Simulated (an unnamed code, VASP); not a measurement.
**Two plane-wave programs on Br**

The input INCAR:

```
PREC = Accurate ; ENCUT = 600
EDIFF = 1E-6 ; ISMEAR = 0
SIGMA = 0.1 ; LREAL = False
LASPH = True ; NELM = 100
ALGO = Normal ; ISIF = 3
LWAVE = False ; LCHARG = False
GGA = PE ; IBRION = 2
NSW = 90 ; EDIFFG = -0.04
```

Contents of KPOINTS:

```
Automatic mesh
0
Gamma
  6 6 4
```

Contents of POSCAR:

```
Br
1.0
    4.3353071800      0.0000000000      0.0000000000
   -2.1676535900      3.7544861500      0.0000000000
    0.0000000000      0.0000000000      4.1902252600
Br
2
Direct
    0.6666666700      0.3333333300      0.0000000000
    0.3333333300      0.6666666700      0.0000000000
```

Input for the unnamed code:

```yaml
crystal:
  lattice:
    - [4.33530718, 0.0, 0.0]
    - [-2.16765359, 3.75448615, 0.0]
    - [0.0, 0.0, 4.19022526]
  atoms:
    - { symbol: Br, position: [0.66666667, 0.33333333, 0.0] }
    - { symbol: Br, position: [0.33333333, 0.66666667, 0.0] }
basis:
  ecutwfc: 420
kpoints:
  mp_grid: { grid: [6, 6, 4] }
hamiltonian:
  xc: pbe
scf:
  occupations: { method: gaussian, width: 0.1 }
  lower_state_search: "off"
output:
  forces: true
  stress: true
  eigenvalues: true
relax:
  adjacent_minimum: "off"
  f_tol: 0.04
  max_steps: 70
  cell: { stress_tol: 0.4 }
```

Alike in both runs: task relaxation of cell and atoms; functional PBE; k mesh 6 × 6 × 4; occupations gaussian, width 0.1 eV; no spin polarisation.

|  | VASP | unnamed code |
| --- | --- | --- |
| version | VASP 6.6.1 | unnamed code |
| potentials or method | VASP PAW PBE potentials, release 64 (Br), cutoff 600 eV | scalar-relativistic, plane waves, PAW |
| valence electrons in the cell | 14 | 14 |

VASP gave:

| Item | Value |
| --- | --- |
| gap on the k mesh at the Fermi level, each at its own relaxed structure (eV) | none |
| relaxed volume (Å³/atom) | 48.74 |
| relaxed length of the cell vector where the two differ most in proportion (Å) | 4.676 |

Q: Estimate the unnamed code's values.

A: gap on the k mesh at the Fermi level, each at its own relaxed structure (eV): none; relaxed volume (Å³/atom): 46.25; relaxed length of the cell vector where the two differ most in proportion (Å): 4.450.

A gap of «none» marks a metal or a gap that the smearing closes. One of these differences is far larger than is usual between the two programs; its cause wasn't traced.

The k mesh is coarse, so the values compare programs but aren't converged. Noted on VASP's run: the volume moved by over 15 %.

Run times:

|  | unnamed code | VASP |
| --- | --- | --- |
| wall time | 8.1 s | not given |
| run on | 1 thread | 1 core |
| processor | Arm Neoverse V2 | Intel Xeon 6975P-C (Granite Rapids) |
| launch command | `dft run input.yaml --threads 1 --pin off --max-ram 2560MiB --backend cpu --events-out ev --progress --plain --runs-dir out` | `mpirun -np 1 vasp_std > vasp.out` |

Each run was timed once on a shared host, so it is rough. The unnamed code's time covers its whole relaxation, of 6 steps. The unnamed code was a development build. These times show the scale of the cost.
